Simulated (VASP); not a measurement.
Write the native input for VASP 6.6.1 that does the following.

| Quantity | Value |
| --- | --- |
| Task | relaxation of cell and atoms |
| Functional | PBE |
| Potentials or basis | VASP PAW PBE potentials, release 64 (Ca_sv, Zr_sv, N) |
| Cutoff | 600 eV |
| k mesh | 3 × 3 × 3 |
| Occupations | gaussian, width 0.15 eV |
| Spin | no spin polarisation |
| Dipole correction | no |
| Further INCAR settings | ALGO = Normal; EDIFF = 1e-06; IBRION = 2; EDIFFG = -0.08; NSW = 36; ISIF = 3 |

The structure of Ca3ZrN3 lies in POSCAR:

```
Ca3ZrN3
1.0
    4.9475615700      0.0000000000      0.0000000000
    0.0000000000      4.9475615700      0.0000000000
    0.0000000000      0.0000000000      4.9475615700
Ca Zr N
3 1 3
Direct
    0.0000000000      0.5000000000      0.5000000000
    0.5000000000      0.0000000000      0.5000000000
    0.5000000000      0.5000000000      0.0000000000
    0.0000000000      0.0000000000      0.0000000000
    0.5000000000      0.0000000000      0.0000000000
    0.0000000000      0.5000000000      0.0000000000
    0.0000000000      0.0000000000      0.5000000000
```

The cell was generated, and may not be a known phase.

These files were run (other wordings do the same):

INCAR

```
SYSTEM = Ca3ZrN3
PREC = Accurate
ENCUT = 600
EDIFF = 1E-6
ISMEAR = 0
SIGMA = 0.15
LREAL = .FALSE.
LASPH = .TRUE.
NELM = 60
ALGO = Normal
ISIF = 3
LWAVE = .FALSE.
LCHARG = .FALSE.
GGA = PE
IBRION = 2
NSW = 36
EDIFFG = -0.08
```

KPOINTS

```
Automatic mesh
0
G
  3 3 3
  0 0 0
```

Potentials or basis: VASP PAW PBE potentials, release 64 (Ca_sv, Zr_sv, N).

The run is started by

```console
$ cat potpaw_PBE.64/Ca_sv/POTCAR potpaw_PBE.64/Zr_sv/POTCAR potpaw_PBE.64/N/POTCAR > POTCAR
$ mpirun -np 1 vasp_std > vasp.out
```

It gave:

- Relaxed volume: 15.82 Å³/atom
- Relaxed cell: a = 4.803 Å, b = 4.803 Å, c = 4.803 Å, α = 90.00°, β = 90.00°, γ = 90.00°
- Space group after relaxing (to 0.1 Å): Pm-3m (No. 221)
- Energy gained by relaxing: 42.3 meV/atom
- Ionic steps: 3
- Pressure after relaxing: 0.0 GPa
- Band gap on the k mesh: zero (an odd number of electrons rules out a gap without spin polarisation)

Caveat: the k points lie up to 0.44 Å⁻¹ apart in the final cell, too coarse for converged energies and pressures of a metal; an odd number of electrons without spin polarisation forces a metal; a magnetic or distorted state may lie lower.

Wall time 46 s on 1 thread of AMD EPYC 9R45 96-Core Processor (Zen 5) (shared host), peak memory 0.23 GiB.
